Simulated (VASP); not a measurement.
A run of VASP 6.6.1 is set up as follows.

File INCAR:

```
SYSTEM = Zr12H
ALGO = Normal ; EDIFF = 1E-7
ENCUT = 520 ; GGA = PE
ISIF = 2 ; ISMEAR = 0
LASPH = .True. ; LCHARG = .False.
LREAL = .False. ; LWAVE = .False.
NBANDS = 84 ; NELM = 100
PREC = Accurate ; SIGMA = 0.1
```

File KPOINTS:

```
k-points
0
Gamma
  3 2 3
  0 0 0
```

Contents of POSCAR:

```
Zr12H
1.0
    6.4600000000      0.0000000000      0.0000000000
   -4.8450000000      8.3917860000      0.0000000000
    0.0000000000      0.0000000000      5.1453900000
Zr H
12 1
Direct
    0.0012588111     -0.0022296334     -0.0035722508
    0.1744193125      0.2240577280      0.4920958282
    0.0041773250      0.3378532332     -0.0013552937
    0.1679245101      0.5572111163      0.4988768827
    0.0010495816      0.6682897970      0.0043200086
    0.1623084580      0.8862228690      0.5031136655
    0.4916342999     -0.0020798730      0.0094434595
    0.6648330274      0.2243216138      0.5055334215
    0.5039296706      0.3357537571     -0.0015624655
    0.6645433527      0.5536308857      0.4975063025
    0.4978224903      0.6649487133      0.0030752312
    0.6623868386      0.8841944746      0.5033209875
    0.8332148221      0.1111125183      0.7506881226
```

Potentials or basis: VASP PAW PBE potentials, release 64 (Zr_sv, H).

Command:

```sh
$ cat potpaw_PBE.64/Zr_sv/POTCAR potpaw_PBE.64/H/POTCAR > POTCAR
$ mpirun -np 1 vasp_std > vasp.out
```

(1) What does it give for the band gap on the k mesh?

(2) Predict the pressure.

(3) Estimate the largest force.

Answers

(1) zero (an odd number of electrons rules out a gap without spin polarisation).

(2) 1.4 GPa.

(3) 0.021 eV/Å.

Caveat: the k points lie up to 0.41 Å⁻¹ apart, too coarse for converged energies and pressures of a metal.

Time and hardware: the PBE single point behind this (13 atoms in its input) took 10 min of wall time on one MPI rank of Intel Xeon Platinum 8375C (Ice Lake). The host was shared with other jobs.
